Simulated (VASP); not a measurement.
**Co: single point with BLYP**

Co:

```
Co
1.0
     3.79979    0.00000    0.00000
    -1.89989    3.29071    0.00000
     0.00000    0.00000    2.33482
Co
3
Cartesian
  0.0000 0.0000 0.0000
  0.0000 2.1938 1.1674
  1.8999 1.0969 1.1674
```

This isn't the form of Co at room conditions, which is hcp.

```yaml
Program: VASP 6.6.1
Task: single point
Functional: BLYP
Potentials_or_basis: VASP PAW PBE potentials, release 64 (Co)
Cutoff: 520 eV
k_mesh: 10 × 10 × 14
Occupations: fermi-dirac, width 0.1 eV
Spin: no spin polarisation
```

The pressure is 35.3 GPa and the band gap on the k mesh is zero (an odd number of electrons rules out a gap without spin polarisation).

Stress tensor (GPa, compression positive):
```
36.11  0.00  0.00
 0.00 36.11  0.00
 0.00  0.00 33.74
```

Levels at points of the mesh, in eV from the Fermi level:
```tsv
k point	band 11	band 12	band 13	band 14	band 15	band 16	band 17	band 18
(0.00, 0.00, 0.00)	-1.12	-1.12	-1.07	-1.07	0.50	0.50	7.68	7.68
(0.50, 0.00, 0.00)	-0.95	-0.18	0.05	0.08	0.10	0.26	0.53	0.53
(0.00, 0.00, 0.50)	-0.01	-0.01	0.22	0.22	1.03	1.96	2.89	11.18
(0.50, 0.00, 0.50)	-0.88	-0.27	0.11	0.34	0.75	2.46	2.87	6.57
```

Wall time 60 s on 1 thread of AMD EPYC 9R45 96-Core Processor (Zen 5) (shared host), peak memory 0.15 GiB.

Caveat: the cell stands under pressure; the PAW data sets were made with another functional, which shifts forces and pressure a little; the run has no spin polarisation. Spin polarisation is off, so any magnetic state and its effect on volume and gap are missing.
